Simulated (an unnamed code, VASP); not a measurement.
Two plane-wave programs on Mg3ZnTe4

```xyz
8
Lattice="4.5332 0.0000 0.0000 0.0000 4.5332 0.0000 0.0000 0.0000 12.9237" Properties=species:S:1:pos:R:3 pbc="T T T"
Mg    0.0000    0.0000    9.7784
Mg    2.2666    2.2666    6.4618
Mg    0.0000    0.0000    3.1453
Zn    2.2666    2.2666    0.0000
Te    2.2666    0.0000    8.1205
Te    0.0000    2.2666    4.8032
Te    2.2666    0.0000    1.4845
Te    0.0000    2.2666   11.4392
```

Alike in both runs: functional PBE; k mesh 6 × 6 × 2; occupations gaussian, width 0.02 eV; no spin polarisation.

The unnamed code relaxed the structure, and its values are those at the end. VASP's run is a single point on that final structure, the one shown.

|  | VASP | unnamed code |
| --- | --- | --- |
| version | VASP 6.6.1 | unnamed code |
| potentials or method | VASP PAW PBE potentials, release 64 (Mg, Zn, Te), cutoff 520 eV | scalar-relativistic, plane waves, PAW |
| valence electrons in the cell | 42 | 106 |

VASP gave:

| Property | Result |
| --- | --- |
| gap on the k mesh at the Fermi level (eV) | 1.81 |
| least direct gap on the mesh (eV) | 1.81 |
| pressure (GPa) | 0.0 |
| rms of the force components (eV/Å) | 0.004 |

Task: What did the unnamed code give for the same quantities?

Result: gap on the k mesh at the Fermi level (eV): 1.82; least direct gap on the mesh (eV): 1.82; pressure (GPa): 0.0; rms of the force components (eV/Å): 0.001.

With one functional, cell and mesh, what is left measures potentials, basis and numerics. VASP's potentials hold 42 valence electrons a cell and the unnamed code's 106, so a difference there can come from the potentials and not from the codes.

Neither program's run includes spin-orbit coupling.

How long it took:

|  | unnamed code | VASP |
| --- | --- | --- |
| wall time | 71 s | not given |
| run on | 1 thread | 1 core |
| processor | Intel Xeon 6975P-C (Granite Rapids) | Intel Xeon 6975P-C (Granite Rapids) |
| launch command | `dft run input.yaml --threads 1 --pin off --max-ram 2560MiB --backend cpu --events-out ev --progress --plain --runs-dir out` | `mpirun -np 1 vasp_std > vasp.out` |

Each time is that of a single run on a host shared with other jobs, which can slow it. The unnamed code's time covers its whole relaxation, of 5 steps. The unnamed code was a development build.
